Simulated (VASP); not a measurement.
Crystal: ErC3.

```
Er C
1.0
     2.39635    1.38353    3.19616
    -2.39635    1.38353    3.19616
     0.00000   -2.76706    3.19616
Er C
1 3
Direct
  0.50000 0.50000 0.50000
  0.30362 0.30362 0.30362
  0.69638 0.69638 0.69638
  0.00000 0.00000 0.00000
```

The cell was generated, and may not be a known phase.

```yaml
Program: VASP 6.6.1
Task: relaxation of cell and atoms
Functional: PBE
Potentials_or_basis: VASP PAW PBE potentials, release 64 (Er_3, C), 4f in core
Cutoff: 600 eV
k_mesh: 5 × 5 × 5
Occupations: gaussian, width 0.2 eV
Spin: no spin polarisation
```

At the start: pressure 1.9 GPa; volume 15.89 Å³/atom.

How do energy, volume and symmetry change on relaxing?

Over 16 steps the energy falls by 1823.8 meV/atom and the volume is 10.07 Å³/atom (-36.6 %); space group R-3m (No. 166, to 0.1 Å) before and after.

Step by step:
| step | energy change (eV) | largest force (eV/Å) | pressure (GPa) | volume (Å³) |
| --- | --- | --- | --- | --- |
| 1 | 0.0000 | 7.3524 | 1.94 | 63.58 |
| 2 | -3.4531 | 0.4546 | -24.57 | 63.15 |
| 3 | -3.4597 | 0.4524 | -24.59 | 63.13 |
| 4 | -5.5944 | 2.3299 | 0.45 | 43.52 |
| 5 | -5.5993 | 2.1996 | -1.96 | 44.28 |
| 6 | -6.0886 | 2.1535 | -0.79 | 42.69 |
| 7 | -7.1653 | 1.1090 | 9.37 | 38.01 |
| 8 | -7.0827 | 0.6353 | 16.17 | 36.44 |
| 9 | -7.1844 | 0.6442 | 11.06 | 37.53 |
| 10 | -7.1216 | 1.2260 | -6.18 | 42.54 |
| 11 | -7.2766 | 0.3338 | 1.97 | 39.56 |
| 12 | -7.2768 | 0.3049 | 2.22 | 39.48 |
| 13 | -7.2941 | 0.0728 | -0.61 | 40.39 |
| 14 | -7.2941 | 0.0519 | -0.45 | 40.34 |
| 15 | -7.2936 | 0.0297 | 0.80 | 40.22 |
| 16 | -7.2952 | 0.0164 | 0.10 | 40.29 |

Final structure:
```
Er C
1.0
     1.70365    0.98360    4.00686
    -1.70365    0.98360    4.00686
     0.00000   -1.96720    4.00686
Er C
1 3
Direct
  0.50000 0.50000 0.50000
  0.29956 0.29956 0.29956
  0.70044 0.70044 0.70044
  0.00000 0.00000 0.00000
```

Caveat: the volume moved by over 15 % at a fixed basis, so the end points are rough; an odd number of electrons without spin polarisation forces a metal; a magnetic or distorted state may lie lower.

Time and hardware: the PBE cell relaxation behind this (4 atoms in its input) took 3.8 min of wall time on one MPI rank of AMD EPYC 9R45 (Zen 5). Command: `mpirun -np 1 vasp_std > vasp.out`. The host was shared, so the time is rough.
